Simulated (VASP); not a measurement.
# ScSb3S (R3) in VASP: notebook

The runs below take ScSb3S through single point, with PBE.

All numbers are computed with VASP 6.6.1; they aren't measurements. Logs are shortened: lines on timing, memory, paths and dates and some standing lists are left out, and cuts for length are marked.

## (1) The cell of the first run

It takes space group R3 (No. 146, trigonal). The conventional cell has a = 6.919 Å, b = 6.919 Å, c = 8.474 Å, α = 90.00°, β = 90.00°, γ = 120.00°. Within 3.3 Å of Sc (site symmetry 3) lie 6 Sb at 2.54 to 2.55 Å. Within 3.3 Å of Sb (site symmetry 1) lie 2 Sc at 2.54 to 2.55 Å and 4 Sb at 3.03 to 3.13 Å and 2 S at 3.04 to 3.17 Å. Within 4.6 Å of S (site symmetry 3) lie 12 Sb at 3.04 to 3.92 Å and 8 Sc at 3.97 to 4.51 Å.

The cell was generated, and may not be a known phase.

## (2) Single point, PBE

INCAR reads:

```
SYSTEM = ScSb3S
PREC = Accurate ; ENCUT = 520
EDIFF = 1E-6 ; ISMEAR = 0
SIGMA = 0.1 ; LREAL = .FALSE.
LASPH = .TRUE. ; NELM = 80
ALGO = Normal ; ISIF = 2
LWAVE = .FALSE. ; LCHARG = .FALSE.
GGA = PE ; NBANDS = 24
```

KPOINTS reads:

```
regular mesh
0
G
  4 4 4
  0 0 0
```

POSCAR reads:

```
ScSb3S
1.0
    3.4595980000      1.9973998400      2.8247499000
   -3.4595980000      1.9973998400      2.8247499000
    0.0000000000     -3.9947996800      2.8247499000
Sc Sb S
1 3 1
Direct
    0.0319000000      0.0319000000      0.0319000000
    0.5299999700      0.8895000200      0.0175000000
    0.0175000000      0.5299999700      0.8895000200
    0.8895000200      0.0175000000      0.5299999700
    0.5000000000      0.5000000000      0.5000000000
```

Potentials or basis: VASP PAW PBE potentials, release 64 (Sc_sv, Sb, S).

The run is started by

```sh
$ cat potpaw_PBE.64/Sc_sv/POTCAR potpaw_PBE.64/Sb/POTCAR potpaw_PBE.64/S/POTCAR > POTCAR
$ mpirun -np 1 vasp_std > vasp.out
```

OUTCAR:

```text
SYSTEM = ScSb3S
   PREC = Accurate
   ENCUT = 520
   EDIFF = 1E-6
   ISMEAR = 0
   LREAL = .FALSE.
   LASPH = .TRUE.
   NELM = 80
   ISIF = 2
   GGA = PE

 ion  position               nearest neighbor table
   1  0.032  0.032  0.032-   2 2.54   3 2.54   4 2.54   3 2.55   2 2.55   4 2.55
   2  0.530  0.890  0.017-   1 2.54   1 2.55   3 3.03   4 3.03   5 3.04   4 3.13   3 3.13   5 3.17

   3  0.017  0.530  0.890-   1 2.54   1 2.55   2 3.03   4 3.03   5 3.04   4 3.13   2 3.13   5 3.17

   4  0.890  0.017  0.530-   1 2.54   1 2.55   3 3.03   2 3.03   5 3.04   3 3.13   2 3.13   5 3.17

   5  0.500  0.500  0.500-   4 3.04   3 3.04   2 3.04   3 3.17   2 3.17   4 3.17

  LATTYP: Found a simple cubic cell.
 ALAT       =     4.8926103912

  Lattice vectors:

 A1 = (   3.4595980000,   1.9973998400,   2.8247499000)
 A2 = (  -3.4595980000,   1.9973998400,   2.8247499000)
 A3 = (   0.0000000000,  -3.9947996800,   2.8247499000)

Analysis of symmetry for initial positions (statically):
=====================================================================
 Subroutine PRICEL returns:
 Original cell was already a primitive cell.

 Routine SETGRP: Setting up the symmetry group for a
 simple cubic supercell.

 Subroutine GETGRP returns: Found  3 space group operations
 (whereof  3 operations were pure point group operations)
 out of a pool of 48 trial point group operations.

The static configuration has the point symmetry C_3 .

Analysis of symmetry for dynamics (positions and initial velocities):
=====================================================================
 Subroutine PRICEL returns:
 Original cell was already a primitive cell.

 Routine SETGRP: Setting up the symmetry group for a
 simple cubic supercell.

 Subroutine GETGRP returns: Found  3 space group operations
 (whereof  3 operations were pure point group operations)
 out of a pool of 48 trial point group operations.

The dynamic configuration has the point symmetry C_3 .

 Subroutine INISYM returns: Found  3 space group operations
 (whereof  3 operations are pure point group operations),
 and found     1 'primitive' translations

----------------------------------------------------------------------------------------

                                     Primitive cell

[... 83 lines left out ...]
   ENCUT  =  520.0 eV  38.22 Ry    6.18 a.u.   9.10  9.10  9.10*2*pi/ulx,y,z
   NELM   =     80;   NELMIN=  2; NELMDL= -5     # of ELM steps
   EDIFF  = 0.1E-05   stopping-criterion for ELM
   LREAL  =      F    real-space projection
   EDIFFG = 0.1E-04   stopping-criterion for IOM
   NSW    =      0    number of steps for IOM
   IBRION =     -1    ionic relax: 0-MD 1-quasi-New 2-CG
   NFREE  =      0    steps in history (QN), initial steepest desc. (CG)
   ISIF   =      2    stress and relaxation
   ISYM   =      2    0-nonsym 1-usesym 2-fastsym
   POTIM  = 0.5000    time-step for ionic-motion
   TEBEG  =    0.0;   TEEND  =   0.0 temperature during run
   PSTRESS=    0.0 pullay stress
   NELECT =      32.0000    total number of electrons
   NUPDOWN=      -1.0000    fix difference up-down
   EMIN   =  10.00;   EMAX   =-10.00  energy-range for DOS
   EFERMI =   0.00;   METHOD = LEGACY
   ISMEAR =     0;   SIGMA  =   0.10  broadening in eV -4-tet -1-fermi 0-gaus
   EFERMI_NEDOS =   21; number of points for ismear=-14 and -15
   IALGO  =     38    algorithm
   IMIX   =      4    mixing-type and parameters
     AMIX     =   0.40;   BMIX     =  1.00
     AMIX_MAG =   1.60;   BMIX_MAG =  1.00
  volume/ion in A,a.u.               =      23.42       158.07
  Fermi-wavevector in a.u.,A,eV,Ry     =   1.062309  2.007473 15.354180  1.128500
  Thomas-Fermi vector in A             =   2.197755
   LORBIT       =      0    0 simple, 1 ext, 2 COOP (PROOUT), +10 PAW based schemes
   GGA     = PE    functional components
   LHFCALC =     F    Hartree Fock is set to
   AEXX    =    0.0000 exact exchange contribution
   IVDW    =     0    specifies the selected vdW correction
   LEPSILON=     F    determine dielectric tensor
   LRPA    =     F    only Hartree local field effects (RPA)
 non-spin polarized calculation
 Gauss-broadening in eV      SIGMA  =   0.10
  energy-cutoff  :      520.00
  volume of cell :      117.12
 maximum number of plane-waves:      3184
   NGX = 19   NGY = 19   NGZ = 19

 number of electron      31.9999994 magnetization

 Free energy of the ion-electron system (eV)
  ---------------------------------------------------
  ext. energy  EPLUGINS =         0.00000000
  ---------------------------------------------------
  free energy    TOTEN  =       -19.73759360 eV

  energy without entropy =      -19.71910481  energy(sigma->0) =      -19.72834920

 E-fermi :   7.3466     XC(G=0): -10.1495

 val. band max:        7.3326300580   @ k =   0.2500   0.2500   0.0000
 cond. band min:       7.3622383882   @ k =   0.5000   0.5000   0.5000
 fundamental gap:      0.0296083302
 Fermi energy:         7.3465932557

 k-point     1 :       0.0000    0.0000    0.0000
  band No.  band energies     occupation
      1     -41.0679      2.00000
      2     -19.9777      2.00000
      3     -19.9777      2.00000
      4     -19.9567      2.00000
      5      -5.9376      2.00000
      6      -3.0832      2.00000
[... 367 lines left out ...]
     23      11.4604      0.00000
     24      13.4507      0.00000

------------------------ aborting loop because EDIFF is reached ----------------------------------------

  FORCE on cell =-STRESS in cart. coord.  units (eV):
  Direction    XX          YY          ZZ          XY          YZ          ZX
  --------------------------------------------------------------------------------------
  -------------------------------------------------------------------------------------
  Total       14.2502426     14.2502427     14.0016765      0.0000001      0.0000000      0.0000000
  in kB      194.9444790    194.9444796    191.5440745      0.0000013      0.0000000      0.0000000
  external PRESSURE =     193.8110110 kB  Pullay stress =       0.0000000 kB

 VOLUME and BASIS-vectors are now :
 -----------------------------------------------------------------------------
  energy-cutoff  :      520.00
  volume of cell :      117.12
      direct lattice vectors                 reciprocal lattice vectors
     3.459598000  1.997399840  2.824749900     0.144525462  0.083441814  0.118004547
    -3.459598000  1.997399840  2.824749900    -0.144525462  0.083441814  0.118004547
     0.000000000 -3.994799680  2.824749900     0.000000000 -0.166883629  0.118004547

 POSITION                                       TOTAL-FORCE (eV/Angst)
 -----------------------------------------------------------------------------------
      0.00000      0.00000      0.27033         0.000000     -0.000000      0.702988
     -1.24373      2.76540      4.05917         1.115753     -0.595220     -0.350351
     -1.77304     -2.45980      4.05917        -0.042401      1.263880     -0.350351
      3.01677     -0.30560      4.05917        -1.073352     -0.668661     -0.350351
      0.00000      0.00000      4.23712         0.000000      0.000000      0.348065
 -----------------------------------------------------------------------------------
    total drift:                               -0.000000      0.000000      0.000611

  FREE ENERGIE OF THE ION-ELECTRON SYSTEM (eV)
  ---------------------------------------------------
  free  energy   TOTEN  =       -19.7375935958 eV

  energy  without entropy=      -19.7191048132  energy(sigma->0) =      -19.72834920
```

OSZICAR:

```text
N       E                     dE             d eps       ncg     rms          rms(c)
DAV:   1     0.250602817114E+03    0.25060E+03   -0.12337E+04   680   0.117E+03
DAV:   2     0.619294518122E+01   -0.24441E+03   -0.23429E+03   680   0.315E+02
DAV:   3    -0.192889351828E+02   -0.25482E+02   -0.22820E+02  1024   0.908E+01
DAV:   4    -0.203477632472E+02   -0.10588E+01   -0.10449E+01   816   0.206E+01
DAV:   5    -0.203871509329E+02   -0.39388E-01   -0.39372E-01   968   0.451E+00    0.146E+01
DAV:   6    -0.198945870949E+02    0.49256E+00   -0.74465E-01  1016   0.886E+00    0.790E+00
DAV:   7    -0.198044246102E+02    0.90162E-01   -0.38799E-01  1040   0.542E+00    0.304E+00
DAV:   8    -0.197366203033E+02    0.67804E-01   -0.15812E-01  1008   0.515E+00    0.584E-01
DAV:   9    -0.197379192767E+02   -0.12990E-02   -0.31360E-02   824   0.111E+00    0.360E-01
DAV:  10    -0.197375391706E+02    0.38011E-03   -0.25199E-03  1016   0.404E-01    0.143E-01
DAV:  11    -0.197375808717E+02   -0.41701E-04   -0.39000E-04   776   0.175E-01    0.560E-02
DAV:  12    -0.197375890081E+02   -0.81364E-05   -0.37188E-05   944   0.501E-02    0.227E-02
DAV:  13    -0.197375936798E+02   -0.46718E-05   -0.92153E-06  1008   0.341E-02    0.819E-03
DAV:  14    -0.197375935958E+02    0.84056E-07   -0.97444E-07   504   0.990E-03
   1 F= -.19737594E+02 E0= -.19728349E+02  d E =-.184888E-01
```

stdout:

```text
POSCAR found type information on POSCAR ScSbS
 POSCAR found :  3 types and       5 ions
 scaLAPACK will be used
 LDA part: xc-table for (Slater+PW92), standard interpolation
 POSCAR, INCAR and KPOINTS ok, starting setup
 FFT: planning ... GRIDC
 FFT: planning ... GRID_SOFT
 FFT: planning ... GRID
 WAVECAR not read
 entering main loop
```

Wall time 41 s (1 thread of Intel Xeon Platinum 8259CL at 2.50GHz (Skylake/Cascade Lake), shared host); peak memory 0.22 GiB.

What came out:

```yaml
Free_energy: -19.7376 eV
Pressure: 19.4 GPa
Largest_force: 1.312 eV/Å
Band_gap_on_the_k_mesh: zero (bands 16 and 17 overlap by 0.15 eV)
```

Forces in eV/Å, atoms in the order of the input:
```
Sc   0.000  0.000  0.703
Sb   1.116 -0.595 -0.350
Sb  -0.042  1.264 -0.350
Sb  -1.073 -0.669 -0.350
S    0.000  0.000  0.348
```

Levels at points of the mesh, in eV from the Fermi level:
```
           k point  band 14  band 15  band 16  band 17  band 18  band 19
(0.00, 0.00, 0.00)    -1.40    -0.31    -0.31     0.75     0.94     0.94
(0.50, 0.00, 0.00)    -1.69    -1.53    -0.18    -0.06     0.47     0.63
(0.50, 0.50, 0.00)    -2.25    -1.41    -1.06     0.57     1.01     1.54
(0.50, 0.50, 0.50)    -0.96     0.02     0.09     0.09     2.37     2.95
```

Caveat: the cell stands under pressure; semilocal functionals underestimate gaps, and a narrow one can read as zero; spin-orbit coupling is left out, which moves the levels of the heavy elements; forces of over 1 eV/Å act on the atoms, so gaps and moduli don't describe the material at rest.

## (3) Single point, PBE

This run uses another cell than the first one, of 30.37 Å³/atom.

INCAR reads:

```
SYSTEM = ScSb3S
ALGO = Normal
EDIFF = 1E-6
ENCUT = 520
GGA = PE
ISIF = 2
ISMEAR = 0
LASPH = .TRUE.
LCHARG = .FALSE.
LREAL = .FALSE.
LWAVE = .FALSE.
NBANDS = 24
NELM = 60
PREC = Accurate
SIGMA = 0.1
```

KPOINTS reads:

```
k-points
0
G
  4 4 4
  0 0 0
```

POSCAR reads:

```
ScSb3S
1.0
    3.7029692092      2.1379102697      3.1969293853
   -3.7029692092      2.1379102697      3.1969293853
    0.0000000000     -4.2758205395      3.1969293853
Sc Sb S
1 3 1
Direct
   -0.0322066147     -0.0322066147     -0.0322066147
    0.4624590619      0.8454016566      0.1636312525
    0.1636312525      0.4624590619      0.8454016566
    0.8454016566      0.1636312525      0.4624590619
    0.5296146336      0.5296146336      0.5296146336
```

Potentials or basis: VASP PAW PBE potentials, release 64 (Sc_sv, Sb, S).

The run is started by

```sh
$ cat potpaw_PBE.64/Sc_sv/POTCAR potpaw_PBE.64/Sb/POTCAR potpaw_PBE.64/S/POTCAR > POTCAR
$ mpirun -np 1 vasp_std > vasp.out
```

Run time: 60 s. Hardware: 1 thread of Intel Xeon Platinum 8259CL at 2.50GHz (Skylake/Cascade Lake), shared host; peak memory 0.27 GiB.

It converged, with:

- Free energy: -23.2696 eV
- Pressure: 0.0 GPa
- Largest force: 0.012 eV/Å
- Band gap on the k mesh: zero (bands 16 and 17 overlap by 0.68 eV)

Forces in eV/Å, atoms in the order of the input:
```
Sc   0.000  0.000  0.012
Sb  -0.001 -0.002 -0.005
Sb   0.002  0.000 -0.005
Sb  -0.002  0.002 -0.005
S    0.000  0.000  0.004
```

Stress tensor (GPa, compression positive):
```
-0.08  0.00  0.00
 0.00 -0.08  0.00
 0.00  0.00  0.05
```

Levels at points of the mesh, in eV from the Fermi level:
| k point | band 12 | band 13 | band 14 | band 15 | band 16 | band 17 | band 18 | band 19 | band 20 | band 21 |
| --- | --- | --- | --- | --- | --- | --- | --- | --- | --- | --- |
| (0.00, 0.00, 0.00) | -2.26 | -2.26 | -1.22 | -0.51 | -0.51 | 0.64 | 0.86 | 0.86 | 1.65 | 2.45 |
| (0.50, 0.00, 0.00) | -2.77 | -1.91 | -1.29 | -0.96 | -0.04 | 0.52 | 0.85 | 1.24 | 1.68 | 2.57 |
| (0.50, 0.50, 0.00) | -2.46 | -2.13 | -1.98 | -1.09 | -0.30 | 0.46 | 1.29 | 1.69 | 1.99 | 2.06 |
| (0.50, 0.50, 0.50) | -3.32 | -0.63 | -0.63 | -0.58 | 0.54 | 0.54 | 0.77 | 2.16 | 2.16 | 2.21 |

Caveat: spin-orbit coupling is left out, which moves the levels of the heavy elements.

## (4) Single point, PBE, collinear spin

This run uses another cell than the first one, of 30.37 Å³/atom.

INCAR reads:

```
SYSTEM = ScSb3S
PREC = Accurate ; ENCUT = 520
EDIFF = 1E-6 ; ISMEAR = 0
SIGMA = 0.1 ; LREAL = .False.
LASPH = .True. ; NELM = 150
ALGO = Normal ; ISIF = 2
LWAVE = .False. ; LCHARG = .True.
ISPIN = 2 ; MAGMOM = 1 0 0 0 0
LORBIT = 11 ; LMAXMIX = 4
GGA = PE ; LELF = .True.
LVHAR = .True. ; NBANDS = 28
```

KPOINTS reads:

```
Automatic mesh
0
Gamma
  3 3 3
  0 0 0
```

Edit POSCAR of step 3 so:

```diff
@@ -8,3 +8,3 @@
 Direct
-   -0.0322066147     -0.0322066147     -0.0322066147
+    0.9677933853      0.9677933853      0.9677933853
     0.4624590619      0.8454016566      0.1636312525
```

The run is started by

```sh
$ cat potpaw_PBE.64/Sc_sv/POTCAR potpaw_PBE.64/Sb/POTCAR potpaw_PBE.64/S/POTCAR > POTCAR
$ mpirun -np 1 vasp_std > vasp.out
```

Run time: 60 s. Hardware: 1 thread of Intel Xeon Platinum 8259CL at 2.50GHz (Skylake/Cascade Lake), shared host; peak memory 0.3 GiB.

Results (log left out):

| Property | Result |
| --- | --- |
| Free energy | -23.1437 eV |
| Pressure | 0.1 GPa |
| Largest force | 0.044 eV/Å |
| Band gap on the k mesh | 0.01 eV (least direct gap 0.24 eV) |
| Net moment | 0.00 μB per cell |
| Valence electrons inside the program's atomic spheres | Sc 9.40; Sb 2.40; S 3.65 |

Forces in eV/Å, atoms in the order of the input:
```
Sc   0.000  0.000  0.010
Sb  -0.035 -0.015 -0.018
Sb   0.031 -0.023 -0.018
Sb   0.005  0.038 -0.018
S    0.000  0.000  0.044
```

Stress tensor (GPa, compression positive):
```
-0.24  0.00  0.00
 0.00 -0.24  0.00
 0.00  0.00  0.89
```

Levels at points of the mesh, in eV from the valence-band top:
Spin up:
```tsv
k point	band 13	band 14	band 15	band 16	band 17	band 18	band 19	band 20
(0.00, 0.00, 0.00)	-2.27	-1.24	-0.54	-0.54	0.62	0.84	0.84	1.66
```
Spin down:
```csv
k point,band 13,band 14,band 15,band 16,band 17,band 18,band 19,band 20
"(0.00, 0.00, 0.00)",-2.27,-1.24,-0.54,-0.54,0.62,0.84,0.84,1.66
```

Caveat: semilocal functionals underestimate gaps, and a narrow one can read as zero; spin-orbit coupling is left out, which moves the levels of the heavy elements. A k mesh can miss the band edges.

## (5) The runs side by side

```csv
spin,cell,k mesh,gap on the mesh (eV),pressure (GPa),largest force (eV/Å)
off,"a = 4.893 Å, 5 atoms, atomic positions A",4 × 4 × 4,none,19.4,1.31
off,"a = 5.339 Å, angles 87.8°, 5 atoms, atomic positions B",4 × 4 × 4,none,0.0,0.01
collinear,"a = 5.339 Å, angles 87.8°, 5 atoms, atomic positions B",3 × 3 × 3,0.01,0.1,0.04
```

Alike in all rows: task single point; level PBE; potentials or basis VASP PAW PBE potentials, release 64 (Sc_sv, Sb, S); cutoff (eV) 520; smearing gaussian 0.1 eV.

Caveats: spin-orbit coupling is left out, which moves the levels of the heavy elements; semilocal functionals underestimate gaps, and a narrow one can read as zero (at least some runs); the cell stands under pressure (at least some runs); forces of over 1 eV/Å act on the atoms, so gaps and moduli don't describe the material at rest (at least some runs).

Total energies depend on the potentials used, so only differences within one code and one set of settings carry meaning.

The gap in the log of VASP goes by the Fermi energy; the results here count the filled bands.